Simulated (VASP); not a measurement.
# InSb (Pmm2) in VASP: further runs, part 3 of 3

VASP 6.6.1.

**4. Single point, PBE (strain +0.050 along x and y, +0.050 along z)**

The input, INCAR:

```
SYSTEM = InSb
  PREC = Accurate
  ENCUT = 520
  EDIFF = 1E-6
  ISMEAR = 0
  SIGMA = 0.15
  LREAL = .False.
  LASPH = .True.
  NELM = 100
  ALGO = Normal
  ISIF = 2
  LWAVE = .False.
  LCHARG = .False.
  GGA = PE
  NBANDS = 16
```

The input, KPOINTS:

```
regular mesh
0
Gamma
  20 10 20
  0 0 0
```

The input, POSCAR:

```
InSb
1.0
    3.2455756195      0.0000000000      0.0000000000
    0.0000000000      6.5455174966      0.0000000000
    0.0000000000      0.0000000000      3.2452863072
In Sb
1 1
Direct
    0.0000000000      0.0000000000      0.1245711321
    0.0000000000      0.5000000000      0.1254288679
```

Potentials or basis: VASP PAW PBE potentials, release 64 (In_d, Sb).

On the command line:

```
$ cat potpaw_PBE.64/In_d/POTCAR potpaw_PBE.64/Sb/POTCAR > POTCAR
$ mpirun -np 1 vasp_std > vasp.out
```

OUTCAR:

```text
SYSTEM = InSb
   PREC = Accurate
   ENCUT = 520
   EDIFF = 1E-6
   ISMEAR = 0
   LREAL = .False.
   LASPH = .True.
   NELM = 100
   ISIF = 2
   GGA = PE

 ion  position               nearest neighbor table
   1  0.000  0.000  0.125-   2 3.27   2 3.27
   2  0.000  0.500  0.125-   1 3.27   1 3.27

  LATTYP: Found a simple orthorhombic cell.
 ALAT       =     3.2452863072
 B/A-ratio  =     1.0000891485
 C/A-ratio  =     2.0169306733

  Lattice vectors:

 A1 = (   0.0000000000,   0.0000000000,   3.2452863072)
 A2 = (   3.2455756195,   0.0000000000,   0.0000000000)
 A3 = (   0.0000000000,   6.5455174966,   0.0000000000)

Analysis of symmetry for initial positions (statically):
=====================================================================
 Subroutine PRICEL returns:
 Original cell was already a primitive cell.

 Routine SETGRP: Setting up the symmetry group for a
 simple orthorhombic supercell.

 Subroutine GETGRP returns: Found  4 space group operations
 (whereof  4 operations were pure point group operations)
 out of a pool of  8 trial point group operations.

The static configuration has the point symmetry C_2v.

Analysis of symmetry for dynamics (positions and initial velocities):
=====================================================================
 Subroutine PRICEL returns:
 Original cell was already a primitive cell.

 Routine SETGRP: Setting up the symmetry group for a
 simple orthorhombic supercell.

 Subroutine GETGRP returns: Found  4 space group operations
 (whereof  4 operations were pure point group operations)
 out of a pool of  8 trial point group operations.

The dynamic configuration has the point symmetry C_2v.

 Subroutine INISYM returns: Found  4 space group operations
 (whereof  4 operations are pure point group operations),
 and found     1 'primitive' translations

----------------------------------------------------------------------------------------

                                     Primitive cell

  volume of cell :      68.9428

  direct lattice vectors                    reciprocal lattice vectors
     3.245575619  0.000000000  0.000000000     0.308111755  0.000000000  0.000000000
     0.000000000  6.545517497  0.000000000     0.000000000  0.152776308  0.000000000
     0.000000000  0.000000000  3.245286307     0.000000000  0.000000000  0.308139223

  length of vectors
     3.245575619  6.545517497  3.245286307     0.308111755  0.152776308  0.308139223

  position of ions in fractional coordinates (direct lattice)
     0.000000000  0.000000000  0.124571132
     0.000000000  0.500000000  0.125428868

  ion indices of the primitive-cell ions
   primitive index   ion index
                 1           1
                 2           2

----------------------------------------------------------------------------------------

 KPOINTS: regular mesh

Automatic generation of k-mesh.
 Grid dimensions read from file:
 generate k-points for:   20   10   20

 Generating k-lattice:

  Cartesian coordinates                     Fractional coordinates (reciprocal lattice)
     0.015405588  0.000000000  0.000000000     0.050000000  0.000000000  0.000000000
     0.000000000  0.015277631  0.000000000     0.000000000  0.100000000  0.000000000
     0.000000000  0.000000000  0.015406961     0.000000000  0.000000000  0.050000000

  Length of vectors
     0.015405588  0.015277631  0.015406961

  Shift w.r.t. Gamma in fractional coordinates (k-lattice)
     0.000000000  0.000000000  0.000000000

 Subroutine IBZKPT returns following result:
 ===========================================

 Found    726 irreducible k-points:

 Following reciprocal coordinates:
            Coordinates               Weight
  0.000000  0.000000  0.000000      1.000000
  0.050000  0.000000  0.000000      2.000000
  0.100000  0.000000  0.000000      2.000000
  0.150000  0.000000  0.000000      2.000000
  0.200000  0.000000  0.000000      2.000000
  0.250000  0.000000  0.000000      2.000000
[... 16 lines left out ...]
  0.000000  0.200000  0.000000      2.000000
  0.050000  0.200000  0.000000      4.000000
 [... further k-points ...]
   k-points           NKPTS =    726   k-points in BZ     NKDIM =    726   number of bands    NBANDS=     16
   number of dos      NEDOS =    301   number of ions     NIONS =      2
   total plane-waves  NPLWV =  28800
   dimension x,y,z NGX =    24 NGY =   50 NGZ =   24
   dimension x,y,z NGXF=    48 NGYF=  100 NGZF=   48
   ions per type =               1   1
   NGX,Y,Z   is equivalent  to a cutoff of  12.29, 12.70, 12.29 a.u.
   NGXF,Y,Z  is equivalent  to a cutoff of  24.59, 25.40, 24.59 a.u.
 SYSTEM =  InSb
   PREC   = accura    normal or accurate (medium, high low for compatibility)
   ISTART =      0    job   : 0-new  1-cont  2-samecut
   ICHARG =      2    charge: 1-file 2-atom 10-const
   ISPIN  =      1    spin polarized calculation?
   LNONCOLLINEAR =      F non collinear calculations
   LSORBIT =      F    spin-orbit coupling
   LASPH  =      T    aspherical Exc in radial PAW
   ENCUT  =  520.0 eV  38.22 Ry    6.18 a.u.   6.03 12.17  6.03*2*pi/ulx,y,z
   NELM   =    100;   NELMIN=  2; NELMDL= -5     # of ELM steps
   EDIFF  = 0.1E-05   stopping-criterion for ELM
   LREAL  =      F    real-space projection
   EDIFFG = 0.1E-04   stopping-criterion for IOM
   NSW    =      0    number of steps for IOM
   IBRION =     -1    ionic relax: 0-MD 1-quasi-New 2-CG
   NFREE  =      0    steps in history (QN), initial steepest desc. (CG)
   ISIF   =      2    stress and relaxation
   ISYM   =      2    0-nonsym 1-usesym 2-fastsym
   POTIM  = 0.5000    time-step for ionic-motion
   TEBEG  =    0.0;   TEEND  =   0.0 temperature during run
   PSTRESS=    0.0 pullay stress
   NELECT =      18.0000    total number of electrons
   NUPDOWN=      -1.0000    fix difference up-down
   EMIN   =  10.00;   EMAX   =-10.00  energy-range for DOS
   EFERMI =   0.00;   METHOD = LEGACY
   ISMEAR =     0;   SIGMA  =   0.15  broadening in eV -4-tet -1-fermi 0-gaus
   EFERMI_NEDOS =   21; number of points for ismear=-14 and -15
   IALGO  =     38    algorithm
   IMIX   =      4    mixing-type and parameters
     AMIX     =   0.40;   BMIX     =  1.00
     AMIX_MAG =   1.60;   BMIX_MAG =  1.00
  volume/ion in A,a.u.               =      34.47       232.62
  Fermi-wavevector in a.u.,A,eV,Ry     =   1.046332  1.977280 14.895797  1.094810
  Thomas-Fermi vector in A             =   2.181165
   LORBIT       =      0    0 simple, 1 ext, 2 COOP (PROOUT), +10 PAW based schemes
   GGA     = PE    functional components
   LHFCALC =     F    Hartree Fock is set to
   AEXX    =    0.0000 exact exchange contribution
   IVDW    =     0    specifies the selected vdW correction
   LEPSILON=     F    determine dielectric tensor
   LRPA    =     F    only Hartree local field effects (RPA)
 non-spin polarized calculation
 Gauss-broadening in eV      SIGMA  =   0.15
  energy-cutoff  :      520.00
  volume of cell :       68.94
 maximum number of plane-waves:      1888
   NGX = 13   NGY = 25   NGZ = 13

 number of electron      17.9999993 magnetization

 Free energy of the ion-electron system (eV)
  ---------------------------------------------------
  ext. energy  EPLUGINS =         0.00000000
  ---------------------------------------------------
  free energy    TOTEN  =        -6.43672480 eV

  energy without entropy =       -6.42316332  energy(sigma->0) =       -6.42994406

 E-fermi :   5.0158     XC(G=0):  -8.9664

 val. band max:        5.0126210530   @ k =   0.3000   0.4000   0.5000
 cond. band min:       5.0208381757   @ k =   0.4000   0.2000   0.3500
 fundamental gap:      0.0082171227
 Fermi energy:         5.0158446893

 k-point     1 :       0.0000    0.0000    0.0000
  band No.  band energies     occupation
      1      -9.7147      2.00000
      2      -9.5377      2.00000
      3      -9.3227      2.00000
      4      -9.3227      2.00000
      5      -9.2801      2.00000
      6      -5.6153      2.00000
[... 8 lines left out ...]
     15      12.8790      0.00000
     16      13.4109      0.00000

 k-point     2 :       0.0500    0.0000    0.0000
  band No.  band energies     occupation
      1      -9.7086      2.00000
      2      -9.5345      2.00000
      3      -9.3264      2.00000
      4      -9.3224      2.00000
      5      -9.2830      2.00000
      6      -5.5834      2.00000
[... 8 lines left out ...]
     15      13.0813      0.00000
     16      13.6107      0.00000
[... 387 lines left out ...]
      5      -9.2801      2.00000
      6      -5.5847      2.00000
[... 8 lines left out ...]
     15      13.1134      0.00000
     16      14.8134      0.00000

 k-point    24 :       0.0500    0.2000    0.0000
  band No.  band energies     occupation
      1      -9.7086      2.00000
      2      -9.5318      2.00000
      3      -9.3265      2.00000
      4      -9.3225      2.00000
      5      -9.2830      2.00000
      6      -5.5529      2.00000
[... 8 lines left out ...]
     15      13.4224      0.00000
     16      14.8281      0.00000

 [... further k-points ...]
[... 5 lines left out ...]
  --------------------------------------------------------------------------------------
  -------------------------------------------------------------------------------------
  Total       -1.9911978     -1.6666543     -1.9892519      0.0000000      0.0000000      0.0000000
  in kB      -46.2739153    -38.7317734    -46.2286947      0.0000000      0.0000000      0.0000000
  external PRESSURE =     -43.7447945 kB  Pullay stress =       0.0000000 kB

 VOLUME and BASIS-vectors are now :
 -----------------------------------------------------------------------------
  energy-cutoff  :      520.00
  volume of cell :       68.94
      direct lattice vectors                 reciprocal lattice vectors
     3.245575619  0.000000000  0.000000000     0.308111755  0.000000000  0.000000000
     0.000000000  6.545517497  0.000000000     0.000000000  0.152776308  0.000000000
     0.000000000  0.000000000  3.245286307     0.000000000  0.000000000  0.308139223

 POSITION                                       TOTAL-FORCE (eV/Angst)
 -----------------------------------------------------------------------------------
      0.00000      0.00000      0.40427         0.000000      0.000000      0.000184
      0.00000      3.27276      0.40705         0.000000      0.000000     -0.000184
 -----------------------------------------------------------------------------------
    total drift:                                0.000000      0.000000     -0.000104

  FREE ENERGIE OF THE ION-ELECTRON SYSTEM (eV)
  ---------------------------------------------------
  free  energy   TOTEN  =        -6.4367248049 eV

  energy  without entropy=       -6.4231633220  energy(sigma->0) =       -6.42994406
```

OSZICAR:

```text
N       E                     dE             d eps       ncg     rms          rms(c)
DAV:   1     0.102588138241E+03    0.10259E+03   -0.72051E+03 23240   0.114E+03
DAV:   2     0.184286066676E+00   -0.10240E+03   -0.99088E+02 25672   0.272E+02
DAV:   3    -0.628333545563E+01   -0.64676E+01   -0.64146E+01 30008   0.672E+01
DAV:   4    -0.644312031999E+01   -0.15978E+00   -0.15975E+00 28176   0.122E+01
DAV:   5    -0.645156021580E+01   -0.84399E-02   -0.84398E-02 35096   0.246E+00    0.225E+00
DAV:   6    -0.643537330802E+01    0.16187E-01   -0.47897E-02 30320   0.285E+00    0.124E+00
DAV:   7    -0.643601448968E+01   -0.64118E-03   -0.13743E-02 29064   0.119E+00    0.320E-01
DAV:   8    -0.643655691320E+01   -0.54242E-03   -0.93392E-04 29200   0.243E-01    0.978E-02
DAV:   9    -0.643670459094E+01   -0.14768E-03   -0.17029E-04 29536   0.151E-01    0.273E-02
DAV:  10    -0.643672424640E+01   -0.19655E-04   -0.18155E-05 29304   0.276E-02    0.557E-03
DAV:  11    -0.643672480490E+01   -0.55849E-06   -0.26197E-06 30008   0.204E-02
   1 F= -.64367248E+01 E0= -.64299441E+01  d E =-.135615E-01
```

Wall time 9.3 min (1 thread of Intel Xeon 8259CL, shared host); peak memory 0.86 GiB.

Results:

| Property | Result |
| --- | --- |
| Free energy | -6.4367 eV |
| Pressure | -4.4 GPa |
| Band gap on the k mesh | zero (bands 9 and 10 overlap by 4.87 eV) |

Stress tensor (GPa, compression positive):
```
-4.63  0.00  0.00
 0.00 -3.87  0.00
 0.00  0.00 -4.62
```

Levels at points of the mesh, in eV from the Fermi level:
| k point | band 5 | band 6 | band 7 | band 8 | band 9 | band 10 | band 11 | band 12 | band 13 | band 14 |
| --- | --- | --- | --- | --- | --- | --- | --- | --- | --- | --- |
| (0.00, 0.00, 0.00) | -14.30 | -10.63 | -6.36 | -3.73 | 3.59 | 3.59 | 4.60 | 7.45 | 7.76 | 7.76 |
| (0.50, 0.00, 0.00) | -14.30 | -8.59 | -4.12 | -3.52 | -1.80 | -1.20 | 3.25 | 5.21 | 6.70 | 9.82 |
| (0.00, 0.50, 0.00) | -14.30 | -10.54 | -7.24 | -0.84 | 0.39 | 3.70 | 3.71 | 7.23 | 7.24 | 7.54 |
| (0.50, 0.50, 0.00) | -14.30 | -8.54 | -4.54 | -3.90 | -1.84 | 1.18 | 2.76 | 5.31 | 5.74 | 6.35 |
| (0.00, 0.00, 0.50) | -14.30 | -8.59 | -4.12 | -3.52 | -1.80 | -1.20 | 3.25 | 5.21 | 6.70 | 9.82 |
| (0.50, 0.00, 0.50) | -14.17 | -6.46 | -2.35 | -2.35 | -0.41 | -0.01 | 0.96 | 0.96 | 3.13 | 5.80 |
| (0.00, 0.50, 0.50) | -14.30 | -8.54 | -4.54 | -3.90 | -1.84 | 1.18 | 2.76 | 5.31 | 5.74 | 6.35 |
| (0.50, 0.50, 0.50) | -14.17 | -6.44 | -2.20 | -2.20 | -1.84 | 0.44 | 0.44 | 3.39 | 3.48 | 4.62 |

Caveat: the cell differs from its parent crystal (strain +0.050 along x and y, +0.050 along z); the cell stands under tension; spin-orbit coupling is left out, which moves the levels of the heavy elements.

**5. Overview**

| cell | gap on the mesh (eV) | pressure (GPa) |
| --- | --- | --- |
| a = 3.091, b = 6.234, c = 3.245 Å, 2 atoms | none | -1.8 |
| a = 3.246, b = 6.546, c = 3.091 Å, 2 atoms | none | -3.1 |
| a = 3.246, b = 6.546 Å, 2 atoms | none | -4.4 |

Alike in all rows: task single point; level PBE; potentials or basis VASP PAW PBE potentials, release 64 (In_d, Sb); no spin polarisation; k mesh 20 × 10 × 20; cutoff (eV) 520; smearing gaussian 0.15 eV.

Caveats: spin-orbit coupling is left out, which moves the levels of the heavy elements; the cell stands under tension (at least some runs).

Absolute energies hang on the potentials; compare differences alone.
